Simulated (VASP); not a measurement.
# MnS: elastic constants with LDA

MnS:

```
Mn S
1.0
     0.00000    2.47346    2.47346
     2.47346    0.00000    2.47346
     2.47346    2.47346    0.00000
Mn S
1 1
Direct
  0.00000 0.00000 0.00000
  0.75000 0.75000 0.75000
```

| Property | Result |
| --- | --- |
| Program | VASP 6.6.1 |
| Task | elastic constants |
| Functional | LDA |
| Potentials or basis | VASP PAW LDA potentials, release 64 (Mn_pv, S) |
| Cutoff | 600 eV |
| k mesh | 7 × 7 × 7 |
| Occupations | fermi-dirac, width 0.05 eV |
| Spin | collinear spin, ferromagnetic start |
| Starting moments | [4.0, 0.0] μB |
| Dipole correction | no |
| Ions in elastic constants | relaxed |
| Further INCAR settings | ALGO = Normal; EDIFF = 1e-08; NBANDS = 20; IBRION = 6; POTIM = 0.015; NSW = 1; ISIF = 3 |

| Property | Result |
| --- | --- |
| Net moment | 0.16 μB per cell |
| Site moments | Mn +0.16; S -0.00 μB |
| Valence electrons inside the program's atomic spheres | Mn 12.03; S 3.73 |
| Elastic constants C11, C12, C44 | 126, 133, 20 GPa |
| Voigt bulk modulus | 131 GPa |
| Highest phonon frequency at Γ, LO-TO splitting left out | 413 cm⁻¹ |

Phonon frequencies in cm⁻¹ (negative: imaginary):
| q point | frequencies |
| --- | --- |
| (0.000, 0.000, 0.000) | 0 0 0 413 413 413 |

Elastic tensor in Voigt notation (GPa, in the Cartesian axes of the cell as first typed):
```
126 133 133   0   0   0
133 126 133   0   0   0
133 133 126   0   0   0
  0   0   0  20   0   0
  0   0   0   0  20   0
  0   0   0   0   0  20
```

Clamped-ion elastic tensor (GPa):
```
126 133 133   0   0   0
133 126 133   0   0   0
133 133 126   0   0   0
  0   0   0  99   0   0
  0   0   0   0  99   0
  0   0   0   0   0  99
```

It took 13 min on 1 thread of AMD EPYC 9R45 96-Core Processor (Zen 5), on a shared host, peak memory 0.28 GiB.

On the elastic constants: the cell is under a tension of 6.7 GPa (a pressure of −6.7 GPa), the mean of the first three numbers on the first "in kB" line of OUTCAR. By convention, VASP's IBRION = 6 tables give the curvature of the energy in logarithmic strain, while the moduli and stability follow from the slopes of stress against strain. In a stressed cell the two differ by the pressure in the nine constants of the upper-left block (C11, C12, …, C33). So 6.7 GPa was taken from those nine, and the others, such as C44, are unchanged. That makes C11 126 GPa in place of 133, and the Voigt bulk modulus 131 GPa in place of 137.

Caveat: the cell is under stress, which shifts elastic constants; the elastic tensor has a negative eigenvalue, so either the cell is unstable as it stands or the mesh is too thin; the moment fell far below its start of 4 μB, so a state of higher moment may lie lower in energy.
